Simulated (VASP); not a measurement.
Runs of VASP 6.6.1 on GaSi2S2. The structure is that of space group P-3m1 (No. 164), or close to it. The cells are those of the table. 

```tsv
cell	k mesh	smearing	gap on the mesh (eV)	pressure (GPa)	largest force (eV/Å)
a = 3.927, b = 3.927, c = 7.814 Å, angles 90.0, 90.0, 120.0°, 5 atoms	5 × 5 × 2	gaussian 0.2 eV	none	-0.1	0.10
a = 3.831, b = 3.831, c = 7.716 Å, angles 90.0, 90.0, 120.0°, 5 atoms	12 × 12 × 4	gaussian 0.1 eV	none	3.7	0.04
a = 4.555, b = 4.555, c = 5.477 Å, angles 90.0, 90.0, 120.0°, 5 atoms	4 × 4 × 3	gaussian 0.2 eV	none	(b)	0.02
a = 3.736, b = 3.736, c = 7.596 Å, angles 90.0, 90.0, 120.0°, 5 atoms	12 × 12 × 4	gaussian 0.1 eV	none	9.2	0.05
a = 3.927, b = 3.927, c = 7.814 Å, angles 90.0, 90.0, 120.0°, 5 atoms	6 × 6 × 2	gaussian 0.1 eV	none	-0.1	0.08
a = 3.925, b = 3.925, c = 7.817 Å, angles 90.0, 90.0, 120.0°, 5 atoms	12 × 12 × 4	gaussian 0.1 eV	none	-0.1	0.04
a = 3.878, b = 3.878, c = 7.770 Å, angles 90.0, 90.0, 120.0°, 5 atoms	12 × 12 × 4	gaussian 0.1 eV	none	(a)	0.04
```

Alike in all rows: task single point; level PBE; potentials or basis VASP PAW PBE potentials, release 64 (Ga_d, Si, S); no spin polarisation; cutoff (eV) 500.

**Question.** Estimate the missing entries.

**Answer.** (a) 1.7; (b) 0.1.

Caveats: some runs use coarse meshes.

A k mesh can miss the band edges, and the runs leave out spin-orbit coupling on Ga.

A gap of «none» marks levels without a gap at the run's occupations.

Timing: 7 timed runs behind this (PBE single point; inputs of 5 atoms) needed 11 s to 2.9 min of wall time each (median 85 s), on one MPI rank of AMD EPYC 9R45 (Zen 5) or Intel Xeon Platinum 8559C (Emerald Rapids). Launch command: `mpirun -np 1 vasp_std > vasp.out`. The hosts were shared, so the times are rough.
